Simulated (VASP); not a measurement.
# AlN in VASP: notebook

AlN is run at these levels: LDA; tasks: single point.

Program: VASP 6.6.1. These are calculated values, not measurements. Logs are shortened: lines on timing, memory, paths and dates and some standing lists are left out, and cuts for length are marked.

**1. The cell of the first run**

The cell holds a slab with vacuum, 2 atoms: a = 3.046 Å, b = 3.046 Å, c = 28.000 Å, α = 90.00°, β = 90.00°, γ = 120.00°.

**2. Single point, LDA**

INCAR reads:

```
ALGO     = Normal         # electronic algorithm
DIPOL    = 0.5 0.5 0.500
EDIFF    = 1E-6           # SCF threshold, eV
ENCUT    = 520            # plane-wave cutoff, eV
GGA      = CA             # functional
GGA_COMPAT= F            
IDIPOL   = 3            
ISIF     = 2              # what is computed and relaxed
ISMEAR   = 0              # smearing method
LASPH    = T              # aspherical terms in the spheres
LCHARG   = F              # write CHGCAR
LDIPOL   = T            
LREAL    = F              # projectors in reciprocal space
LWAVE    = F              # write WAVECAR
NBANDS   = 11             # bands
NELM     = 120            # most SCF steps
NELMDL   = -8           
PREC     = Accurate       # precision mode
SIGMA    = 0.02           # smearing width, eV
```

KPOINTS reads:

```
k-points
0
Gamma
  9 9 1
```

POSCAR reads:

```
AlN
1.0
    3.0460000000      0.0000000000      0.0000000000
   -1.5230000000      2.6379133799      0.0000000000
    0.0000000000      0.0000000000     28.0000000000
Al N
1 1
Direct
    0.3333333333      0.6666666667      0.5025535714
    0.6666666667      0.3333333333      0.4974464286
```

Potentials or basis: VASP PAW LDA potentials, release 64 (Al, N).

Launch:

```
> cat potpaw_LDA.64/Al/POTCAR potpaw_LDA.64/N/POTCAR > POTCAR
> mpirun -np 1 vasp_std > vasp.out
```

OUTCAR:

```text
EDIFF = 1E-6
   ENCUT = 520
   GGA = CA
   ISIF = 2
   ISMEAR = 0
   LASPH = T
   LREAL = F
   NELM = 120
   NELMDL = -8
   PREC = Accurate

 ion  position               nearest neighbor table
   1  0.333  0.667  0.503-   2 1.76   2 1.76   2 1.76
   2  0.667  0.333  0.497-   1 1.76   1 1.76   1 1.76

  LATTYP: Found a hexagonal cell.
 ALAT       =     3.0460000000
 C/A-ratio  =     9.1923834537

  Lattice vectors:

 A1 = (   3.0460000000,   0.0000000000,   0.0000000000)
 A2 = (  -1.5230000000,   2.6379133799,   0.0000000000)
 A3 = (   0.0000000000,   0.0000000000,  28.0000000000)

Analysis of symmetry for initial positions (statically):
=====================================================================
 Subroutine PRICEL returns:
 Original cell was already a primitive cell.

 Routine SETGRP: Setting up the symmetry group for a
 hexagonal supercell.

 Subroutine GETGRP returns: Found  6 space group operations
 (whereof  6 operations were pure point group operations)
 out of a pool of 24 trial point group operations.

The static configuration has the point symmetry C_3v.

Analysis of symmetry for dynamics (positions and initial velocities):
=====================================================================
 Subroutine PRICEL returns:
 Original cell was already a primitive cell.

 Routine SETGRP: Setting up the symmetry group for a
 hexagonal supercell.

 Subroutine GETGRP returns: Found  6 space group operations
 (whereof  6 operations were pure point group operations)
 out of a pool of 24 trial point group operations.

The dynamic configuration has the point symmetry C_3v.

 Subroutine INISYM returns: Found  6 space group operations
 (whereof  6 operations are pure point group operations),
 and found     1 'primitive' translations

----------------------------------------------------------------------------------------

                                     Primitive cell

  volume of cell :     224.9824

  direct lattice vectors                    reciprocal lattice vectors
     3.046000000  0.000000000  0.000000000     0.328299409  0.189543752  0.000000000
    -1.523000000  2.637913380  0.000000000     0.000000000  0.379087504  0.000000000
     0.000000000  0.000000000 28.000000000     0.000000000  0.000000000  0.035714286

  length of vectors
     3.046000000  3.046000000 28.000000000     0.379087504  0.379087504  0.035714286

  position of ions in fractional coordinates (direct lattice)
     0.333333333  0.666666667  0.502553571
     0.666666667  0.333333333  0.497446429

  ion indices of the primitive-cell ions
   primitive index   ion index
                 1           1
                 2           2

----------------------------------------------------------------------------------------

 KPOINTS: k-points

Automatic generation of k-mesh.
 Grid dimensions read from file:
 generate k-points for:    9    9    1

 Generating k-lattice:

  Cartesian coordinates                     Fractional coordinates (reciprocal lattice)
     0.036477712  0.021060417  0.000000000     0.111111111 -0.000000000  0.000000000
     0.000000000  0.042120834  0.000000000     0.000000000  0.111111111  0.000000000
     0.000000000  0.000000000  0.035714286     0.000000000  0.000000000  1.000000000

  Length of vectors
     0.042120834  0.042120834  0.035714286

  Shift w.r.t. Gamma in fractional coordinates (k-lattice)
     0.000000000  0.000000000  0.000000000

 Subroutine IBZKPT returns following result:
 ===========================================

 Found     12 irreducible k-points:

 Following reciprocal coordinates:
            Coordinates               Weight
  0.000000  0.000000  0.000000      1.000000
  0.111111  0.000000  0.000000      6.000000
  0.222222  0.000000  0.000000      6.000000
  0.333333  0.000000  0.000000      6.000000
  0.444444  0.000000  0.000000      6.000000
  0.111111  0.111111  0.000000      6.000000
  0.222222  0.111111  0.000000     12.000000
  0.333333  0.111111  0.000000     12.000000
  0.444444  0.111111  0.000000      6.000000
  0.222222  0.222222  0.000000      6.000000
  0.333333  0.222222  0.000000     12.000000
  0.333333  0.333333  0.000000      2.000000
   k-points           NKPTS =     12   k-points in BZ     NKDIM =     12   number of bands    NBANDS=     11
   number of dos      NEDOS =    301   number of ions     NIONS =      2
   total plane-waves  NPLWV = 120960
   dimension x,y,z NGX =    24 NGY =   24 NGZ =  210
   dimension x,y,z NGXF=    48 NGYF=   48 NGZF=  420
   ions per type =               1   1
   NGX,Y,Z   is equivalent  to a cutoff of  13.10, 13.10, 12.47 a.u.
   NGXF,Y,Z  is equivalent  to a cutoff of  26.20, 26.20, 24.94 a.u.
 SYSTEM =  unknown system
   PREC   = accura    normal or accurate (medium, high low for compatibility)
   ISTART =      0    job   : 0-new  1-cont  2-samecut
   ICHARG =      2    charge: 1-file 2-atom 10-const
   ISPIN  =      1    spin polarized calculation?
   LNONCOLLINEAR =      F non collinear calculations
   LSORBIT =      F    spin-orbit coupling
   LASPH  =      T    aspherical Exc in radial PAW
   ENCUT  =  520.0 eV  38.22 Ry    6.18 a.u.   5.66  5.66 52.06*2*pi/ulx,y,z
   NELM   =    120;   NELMIN=  2; NELMDL= -8     # of ELM steps
   EDIFF  = 0.1E-05   stopping-criterion for ELM
   LREAL  =      F    real-space projection
   EDIFFG = 0.1E-04   stopping-criterion for IOM
   NSW    =      0    number of steps for IOM
   IBRION =     -1    ionic relax: 0-MD 1-quasi-New 2-CG
   NFREE  =      0    steps in history (QN), initial steepest desc. (CG)
   ISIF   =      2    stress and relaxation
   ISYM   =      2    0-nonsym 1-usesym 2-fastsym
   POTIM  = 0.5000    time-step for ionic-motion
   TEBEG  =    0.0;   TEEND  =   0.0 temperature during run
   PSTRESS=    0.0 pullay stress
   NELECT =       8.0000    total number of electrons
   NUPDOWN=      -1.0000    fix difference up-down
   EMIN   =  10.00;   EMAX   =-10.00  energy-range for DOS
   EFERMI =   0.00;   METHOD = LEGACY
   ISMEAR =     0;   SIGMA  =   0.02  broadening in eV -4-tet -1-fermi 0-gaus
   EFERMI_NEDOS =   21; number of points for ismear=-14 and -15
   IALGO  =     38    algorithm
   IMIX   =      4    mixing-type and parameters
     AMIX     =   0.40;   BMIX     =  1.00
     AMIX_MAG =   1.60;   BMIX_MAG =  1.00
  volume/ion in A,a.u.               =     112.49       759.13
  Fermi-wavevector in a.u.,A,eV,Ry     =   0.538338  1.017312  3.943080  0.289808
  Thomas-Fermi vector in A             =   1.564522
   LORBIT       =      0    0 simple, 1 ext, 2 COOP (PROOUT), +10 PAW based schemes
   GGA     = CA    functional components
   LHFCALC =     F    Hartree Fock is set to
   AEXX    =    0.0000 exact exchange contribution
   IVDW    =     0    specifies the selected vdW correction
   LEPSILON=     F    determine dielectric tensor
   LRPA    =     F    only Hartree local field effects (RPA)
 non-spin polarized calculation
 Gauss-broadening in eV      SIGMA  =   0.02
  energy-cutoff  :      520.00
  volume of cell :      224.98
 maximum number of plane-waves:      6099
 NGX is ok and might be reduce to    24
   NGX = 11   NGY = 11   NGZ =105

 number of electron       7.9999999 magnetization

 dipolmoment           0.000000      0.000000     -0.051604 electrons x Angstroem

 Free energy of the ion-electron system (eV)
  ---------------------------------------------------
  ext. energy  EPLUGINS =         0.00000000
  ---------------------------------------------------
  free energy    TOTEN  =       -15.02730353 eV

  energy without entropy =      -15.02730353  energy(sigma->0) =      -15.02730353

 E-fermi :  -4.4998     XC(G=0):  -1.5792

 val. band max:       -4.6286317043   @ k =   0.3333   0.3333   0.0000
 cond. band min:      -1.7401345624   @ k =   0.0000   0.0000   0.0000
 fundamental gap:      2.8884971420
 Fermi energy:        -4.4997538973

 k-point     1 :       0.0000    0.0000    0.0000
  band No.  band energies     occupation
      1     -18.3113      2.00000
      2      -7.1150      2.00000
      3      -5.2074      2.00000
      4      -5.2074      2.00000
      5      -1.7401      0.00000
      6       0.4371      0.00000
      7       0.7882      0.00000
      8       1.3183      0.00000
      9       1.6640      0.00000
     10       2.2610      0.00000
     11       2.4331      0.00000

 k-point     2 :       0.1111    0.0000    0.0000
  band No.  band energies     occupation
      1     -18.1637      2.00000
      2      -6.9363      2.00000
      3      -5.8566      2.00000
      4      -5.3073      2.00000
      5      -1.3629      0.00000
      6       0.7175      0.00000
      7       1.0456      0.00000
      8       1.5454      0.00000
      9       1.9439      0.00000
     10       2.5125      0.00000
     11       2.7046      0.00000

 k-point     3 :       0.2222    0.0000    0.0000
  band No.  band energies     occupation
      1     -17.7553      2.00000
      2      -7.2247      2.00000
      3      -6.4067      2.00000
      4      -5.5452      2.00000
      5      -0.5605      0.00000
      6       1.4760      0.00000
      7       1.7437      0.00000
      8       2.1972      0.00000
      9       2.7500      0.00000
     10       3.1724      0.00000
     11       3.4828      0.00000
[... 99 lines left out ...]
 k-point    11 :       0.3333    0.2222    0.0000
  band No.  band energies     occupation
      1     -16.6082      2.00000
      2      -8.9713      2.00000
      3      -7.3755      2.00000
      4      -4.8078      2.00000
      5       1.0090      0.00000
      6       3.1902      0.00000
      7       3.9903      0.00000
      8       5.1846      0.00000
      9       5.5179      0.00000
     10       5.8824      0.00000
     11       6.4931      0.00000

 k-point    12 :       0.3333    0.3333    0.0000
  band No.  band energies     occupation
      1     -16.4904      2.00000
      2      -8.4141      2.00000
      3      -8.3543      2.00000
      4      -4.6286      2.00000
      5       1.3123      0.00000
      6       3.2223      0.00000
      7       4.1782      0.00000
      8       5.3359      0.00000
      9       5.9492      0.00000
     10       7.5110      0.00000
     11       7.7585      0.00000

------------------------ aborting loop because EDIFF is reached ----------------------------------------

 vacuum level on the upper side and lower side of the slab       (xc-potential included)        -0.581         0.559

  FORCE on cell =-STRESS in cart. coord.  units (eV):
  Direction    XX          YY          ZZ          XY          YZ          ZX
  --------------------------------------------------------------------------------------
  -------------------------------------------------------------------------------------
  Total        1.7477128      1.7477128     -0.1319012      0.0000000      0.0000000      0.0000000
  in kB       12.4460685     12.4460685     -0.9393143      0.0000000      0.0000000      0.0000000
  external PRESSURE =       7.9842742 kB  Pullay stress =       0.0000000 kB

 VOLUME and BASIS-vectors are now :
 -----------------------------------------------------------------------------
  energy-cutoff  :      520.00
  volume of cell :      224.98
      direct lattice vectors                 reciprocal lattice vectors
     3.046000000  0.000000000  0.000000000     0.328299409  0.189543752  0.000000000
    -1.523000000  2.637913380  0.000000000     0.000000000  0.379087504  0.000000000
     0.000000000  0.000000000 28.000000000     0.000000000  0.000000000  0.035714286

 POSITION                                       TOTAL-FORCE (eV/Angst)
 -----------------------------------------------------------------------------------
     -0.00000      1.75861     14.07150         0.000000      0.000000     -0.834251
      1.52300      0.87930     13.92850        -0.000000     -0.000000      0.834251
 -----------------------------------------------------------------------------------
    total drift:                                0.000000     -0.000000      0.000017

  FREE ENERGIE OF THE ION-ELECTRON SYSTEM (eV)
  ---------------------------------------------------
  free  energy   TOTEN  =       -15.0273035290 eV

  energy  without entropy=      -15.0273035290  energy(sigma->0) =      -15.02730353

 vacuum level on the upper side and lower side of the slab         0.456         1.619
```

Wall time 38 s (1 thread of Intel Xeon 8481C, shared host); peak memory 0.26 GiB.

Results:

| Property | Result |
| --- | --- |
| Free energy | -15.0273 eV |
| Largest force | 0.834 eV/Å |
| Band gap on the k mesh | 2.89 eV (least direct gap 3.47 eV) |

Forces in eV/Å, atoms in the order of the input:
```
Al   0.000  0.000 -0.834
N    0.000  0.000  0.834
```

Levels at points of the mesh, in eV from the valence-band top:
| k point | band 1 | band 2 | band 3 | band 4 | band 5 | band 6 | band 7 | band 8 |
| --- | --- | --- | --- | --- | --- | --- | --- | --- |
| (0.00, 0.00, 0.00) | -13.68 | -2.49 | -0.58 | -0.58 | 2.89 | 5.07 | 5.42 | 5.95 |

**3. Single point, LDA**

This run uses another cell than the first one.

INCAR reads:

```
SYSTEM = AlN
PREC = Accurate
ENCUT = 520
EDIFF = 1E-6
ISMEAR = 0
SIGMA = 0.02
LREAL = .False.
LASPH = .True.
NELM = 120
ALGO = Normal
ISIF = 2
LWAVE = .False.
LCHARG = .False.
LDIPOL = .True.
IDIPOL = 3
DIPOL = 0.5 0.5 0.500
GGA = CA
NBANDS = 11
GGA_COMPAT = .False.
NELMDL = -8
```

KPOINTS reads:

```
regular mesh
0
Gamma
  9 9 1
  0 0 0
```

POSCAR reads:

```
AlN
1.0
    2.9970000000      0.0000000000      0.0000000000
   -1.4985000000      2.5954781351      0.0000000000
    0.0000000000      0.0000000000     28.0000000000
Al N
1 1
Direct
    0.3333333333      0.6666666667      0.5127500000
    0.6666666667      0.3333333333      0.4872500000
```

Potentials or basis: VASP PAW LDA potentials, release 64 (Al, N).

Launch:

```
> cat potpaw_LDA.64/Al/POTCAR potpaw_LDA.64/N/POTCAR > POTCAR
> mpirun -np 1 vasp_std > vasp.out
```

Run time: 28 s. Hardware: 1 thread of Intel Xeon 8481C, shared host; peak memory 0.26 GiB.

It converged, with:

* Free energy: -13.5336 eV
* Largest force: 4.449 eV/Å
* Band gap on the k mesh: 0.50 eV

Forces on the atoms (eV/Å):
```
Al   0.000  0.000 -4.449
N    0.000  0.000  4.449
```

Levels at points of the mesh, in eV from the valence-band top:
| k point | band 1 | band 2 | band 3 | band 4 | band 5 | band 6 | band 7 | band 8 | band 9 |
| --- | --- | --- | --- | --- | --- | --- | --- | --- | --- |
| (0.00, 0.00, 0.00) | -13.96 | -4.03 | 0.00 | 0.00 | 0.50 | 3.31 | 3.83 | 4.80 | 6.04 |

Caveat: semilocal functionals underestimate gaps, and a narrow one can read as zero.
